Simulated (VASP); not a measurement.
Input of a VASP 6.6.1 run:

POSCAR

```
AlN
1.0
    0.0000000000      2.1848764855      2.1848764855
    2.1848764855      0.0000000000      2.1848764855
    2.1848764855      2.1848764855      0.0000000000
Al N
1 1
Direct
    0.0000000000      0.0000000000      0.0000000000
    0.7500000000      0.7500000000      0.7500000000
```

The input INCAR.step1:

```
PREC = Accurate ; ENCUT = 520
EDIFF = 1E-5 ; ISMEAR = 0
SIGMA = 0.01 ; LREAL = F
LASPH = T ; NELM = 120
ALGO = Normal ; ISIF = 2
LWAVE = T ; LCHARG = F
GGA = PE ; NBANDS = 11
GGA_COMPAT = F
```

The input INCAR.step2:

```
PREC = Accurate ; ENCUT = 520
EDIFF = 1E-6 ; ISMEAR = 0
SIGMA = 0.01 ; LREAL = F
LASPH = T ; NELM = 120
ALGO = Normal ; ISIF = 2
LWAVE = F ; LCHARG = F
GGA = PE ; LHFCALC = T
HFSCREEN = 0.2079 ; PRECFOCK = Normal
ISTART = 1 ; NBANDS = 11
GGA_COMPAT = F
```

Contents of KPOINTS:

```
regular mesh
0
Gamma
  4 4 4
```

Potentials or basis: VASP PAW PBE potentials, release 64 (Al, N).

Launch:

```console
$ cat potpaw_PBE.64/Al/POTCAR potpaw_PBE.64/N/POTCAR > POTCAR
$ cp INCAR.step1 INCAR
$ mpirun -np 1 vasp_std > vasp.out
$ cp INCAR.step2 INCAR
$ mpirun -np 1 vasp_std > vasp.out
```

Question: What does it give for the band gap on the k mesh?

Answer: 4.55 eV (least direct gap 5.56 eV).

Question: Predict the pressure.

Answer: -0.8 GPa.

Caveat: the k points lie up to 0.62 Å⁻¹ apart; the PAW data sets were made with another functional, which shifts forces and pressure a little. A k mesh can miss the band edges.

Run time: the HSE06 single point behind this (2 atoms in its input) took 56 s on one MPI rank of Intel Xeon 8481C. The host was shared with other jobs, which can slow a run.
